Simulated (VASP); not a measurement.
Wanted: the native input for a VASP 6.6.1 run.

* Task: single point
* Functional: r2SCAN
* Potentials or basis: VASP PAW PBE potentials, release 64 (Os)
* Cutoff: 520 eV
* k mesh: 14 × 14 × 14
* Occupations: fermi-dirac, width 0.1 eV
* Spin: non-collinear spin, zero start, spin-orbit coupling
* Starting moments: [[0.0, 0.0, 0.0]] μB
* Dipole correction: no
* Further INCAR settings: ALGO = Normal; EDIFF = 1e-06; NBANDS = 19

Os:

```
Os
1.0
    -1.53569    1.53569    1.53569
     1.53569   -1.53569    1.53569
     1.53569    1.53569   -1.53569
Os
1
Direct
  0.00000 0.00000 0.00000
```

This isn't the form of Os at room conditions, which is hcp.

These files were run (other wordings do the same):

POSCAR

```
Os
1.0
   -1.5356926492      1.5356926492      1.5356926492
    1.5356926492     -1.5356926492      1.5356926492
    1.5356926492      1.5356926492     -1.5356926492
Os
1
Direct
    0.0000000000      0.0000000000      0.0000000000
```

INCAR.step1

```
ALGO = Normal ; EDIFF = 1E-4
ENCUT = 520 ; GGA = PE
GGA_COMPAT = False ; ISMEAR = -1
LASPH = True ; LCHARG = False
LMAXMIX = 4 ; LNONCOLLINEAR = True
LREAL = False ; LSORBIT = True
LWAVE = True ; MAGMOM = 0 0 0
NBANDS = 19 ; NELM = 150
PREC = Accurate ; SIGMA = 0.1
```

INCAR.step2

```
ALGO = Normal ; EDIFF = 1E-6
ENCUT = 520 ; GGA_COMPAT = False
ISIF = 2 ; ISMEAR = -1
ISTART = 1 ; LASPH = True
LCHARG = False ; LMAXMIX = 4
LMIXTAU = True ; LNONCOLLINEAR = True
LORBIT = 11 ; LORBMOM = True
LREAL = False ; LSORBIT = True
LWAVE = False ; MAGMOM = 0 0 0
METAGGA = R2SCAN ; NBANDS = 19
NELM = 150 ; PREC = Accurate
SIGMA = 0.1
```

KPOINTS

```
k-points
0
Gamma
  14 14 14
```

Potentials or basis: VASP PAW PBE potentials, release 64 (Os).

Run with:

```sh
$ cat potpaw_PBE.64/Os/POTCAR > POTCAR
$ cp INCAR.step1 INCAR
$ mpirun -np 1 vasp_ncl > vasp.out
$ cp INCAR.step2 INCAR
$ mpirun -np 1 vasp_ncl > vasp.out
```

Results of the run:

```
Pressure                                              : 2.0 GPa
Net moment                                            : 0.00 μB per cell
Valence electrons inside the program's atomic spheres : Os 7.36
```

Caveat: the PAW data sets were made with another functional, which shifts forces and pressure a little.

Run time: 5.3 min on 1 thread of Oxide Virtual Turin-like Processor, on a shared host, peak memory 0.17 GiB.
